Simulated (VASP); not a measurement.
Crystal: Ta2Ti.

```
Ti Ta
1.0
     0.00000    3.64260    3.64260
     3.64260    0.00000    3.64260
     3.64260    3.64260    0.00000
Ti Ta
2 4
Cartesian
  3.6426 3.6426 3.6426
  5.4639 5.4639 5.4639
  0.9107 0.9107 0.9107
  0.9107 2.7320 2.7320
  2.7320 0.9107 2.7320
  2.7320 2.7320 0.9107
```

The cell was generated, and may not be a known phase.

| Item | Value |
| --- | --- |
| Program | VASP 6.6.1 |
| Task | relaxation of cell and atoms |
| Functional | PBE |
| Potentials or basis | VASP PAW PBE potentials, release 64 (Ti_sv, Ta_pv) |
| Cutoff | 500 eV |
| k mesh | 4 × 4 × 4 |
| Occupations | gaussian, width 0.1 eV |
| Spin | no spin polarisation |

At the start: pressure 35.7 GPa; volume 16.11 Å³/atom.

Task: How do energy, volume and symmetry change on relaxing?

Result: Over 5 steps the energy falls by 289.0 meV/atom and the volume is 19.11 Å³/atom (+18.6 %); space group Fd-3m (No. 227, to 0.1 Å) before and after.

Step by step:
| step | energy change (eV) | largest force (eV/Å) | pressure (GPa) | volume (Å³) |
| --- | --- | --- | --- | --- |
| 1 | 0.0000 | 0.0000 | 35.72 | 96.66 |
| 2 | 2.4185 | 0.0000 | -25.08 | 156.13 |
| 3 | -1.7210 | 0.0000 | -2.23 | 116.53 |
| 4 | -1.7333 | 0.0000 | -0.43 | 115.06 |
| 5 | -1.7338 | 0.0000 | 0.06 | 114.67 |

Final structure:
```yaml
crystal:
  lattice:
    - [0.00000, 3.85601, 3.85601]
    - [3.85601, 0.00000, 3.85601]
    - [3.85601, 3.85601, 0.00000]
  atoms:
    - { symbol: Ti, position: [0.50000, 0.50000, 0.50000] }
    - { symbol: Ti, position: [0.75000, 0.75000, 0.75000] }
    - { symbol: Ta, position: [0.12500, 0.12500, 0.12500] }
    - { symbol: Ta, position: [0.62500, 0.12500, 0.12500] }
    - { symbol: Ta, position: [0.12500, 0.62500, 0.12500] }
    - { symbol: Ta, position: [0.12500, 0.12500, 0.62500] }
```

Caveat: the k points lie up to 0.35 Å⁻¹ apart in the final cell, too coarse for converged energies and pressures of a metal; the volume moved by over 15 % at a fixed basis, so the end points are rough.

The PBE cell relaxation behind this (6 atoms in its input) took 4.8 min of wall time on one MPI rank of Intel Xeon 8481C. Command: `mpirun -np 1 vasp_std > vasp.out`. The host was shared with other jobs.
